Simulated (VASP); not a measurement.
Runs of VASP 6.6.1 on Ge. The structure is that of space group I4_1/amd (No. 141), or close to it. The cells are those of the table. 

```csv
cell,gap on the mesh (eV),pressure (GPa)
"a = 3.988 Å, angles 96.6, 96.6, 140.3°, 2 atoms",none,-1.4
"a = 3.915 Å, angles 97.8, 97.8, 136.9°, 2 atoms",none,-1.8
"a = 4.002 Å, angles 97.0, 97.0, 139.1°, 2 atoms",none,(a)
"a = 3.806 Å, angles 98.0, 98.0, 136.2°, 2 atoms",none,(b)
"a = 3.834 Å, angles 97.2, 97.2, 138.6°, 2 atoms",none,6.0
"a = 3.814 Å, angles 98.2, 98.2, 135.7°, 2 atoms",none,3.5
"a = 4.017 Å, angles 97.4, 97.4, 138.0°, 2 atoms",none,-5.3
```

Alike in all rows: task single point; level r2SCAN; potentials or basis VASP PAW PBE potentials, release 64 (Ge_d); no spin polarisation; k mesh 20 × 20 × 20; cutoff (eV) 520; smearing gaussian 0.15 eV.

Problem. Estimate the missing entries.

Solution. (a) -3.7; (b) 4.8.

Caveats: the PAW data sets were made with another functional, which shifts forces and pressure a little; the cell stands under pressure (at least some runs); the cell stands under tension (at least some runs); the stress differs along the axes, from -3 to 3 GPa (at least some runs).

A k mesh can miss the band edges, and the runs leave out spin-orbit coupling on Ge.

A gap of «none» marks levels without a gap at the run's occupations.

Cost: 7 timed runs behind this (r2SCAN single point; inputs of 2 atoms) took 13 to 40 min of wall time each (median 15 min), on one MPI rank of Intel Xeon 6975P-C (Granite Rapids) or Intel Xeon Platinum 8259CL (Skylake/Cascade Lake). Launch command: `mpirun -np 1 vasp_std > vasp.out`. The hosts were shared, so the times are rough.
